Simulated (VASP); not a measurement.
The system is KBr.

```
CELL_PARAMETERS angstrom
0.00000 3.68830 3.68830
3.68830 0.00000 3.68830
3.68830 3.68830 0.00000
ATOMIC_POSITIONS crystal
K 0.00000 0.00000 0.00000
Br 0.25000 0.25000 0.25000
```

Program: VASP 6.6.1. Alike in all runs: task single point; no spin polarisation; cell as given; smearing gaussian 0.01 eV.

**Question.** Order these runs on this cell by their band gap on the k mesh, lowest first.
A. level LDA; potentials or basis VASP PAW LDA potentials, release 64 (K_sv, Br); k mesh 2 × 2 × 2; cutoff (eV) 500
B. level PBE; potentials or basis VASP PAW PBE potentials, release 64 (K_sv, Br); k mesh 2 × 2 × 2; cutoff (eV) 500
C. level HSE06; potentials or basis VASP PAW PBE potentials, release 64 (K_sv, Br); k mesh 4 × 4 × 4; cutoff (eV) 400; grid for exact exchange (PRECFOCK) Normal; share of exact exchange 0.25; screening parameter 0.2079 1/Å

**Answer.** A (3.97 eV), B (4.26 eV), C (5.39 eV).

Caveats: some runs use coarse meshes; the structure was generated, so it needn't be the stable form of KBr.

A k mesh can miss the band edges.

Wall-clock times with 2 atoms in the input: LDA single point, 5.2 s; PBE single point, 6.3 s; HSE06 single point, 7.1 min. They ran on one MPI rank of AMD EPYC 9R45 (Zen 5). Launch command: `mpirun -np 1 vasp_std > vasp.out`. The times give a sense of scale, and aren't a controlled comparison. The hosts were shared with other jobs, which can slow a run.
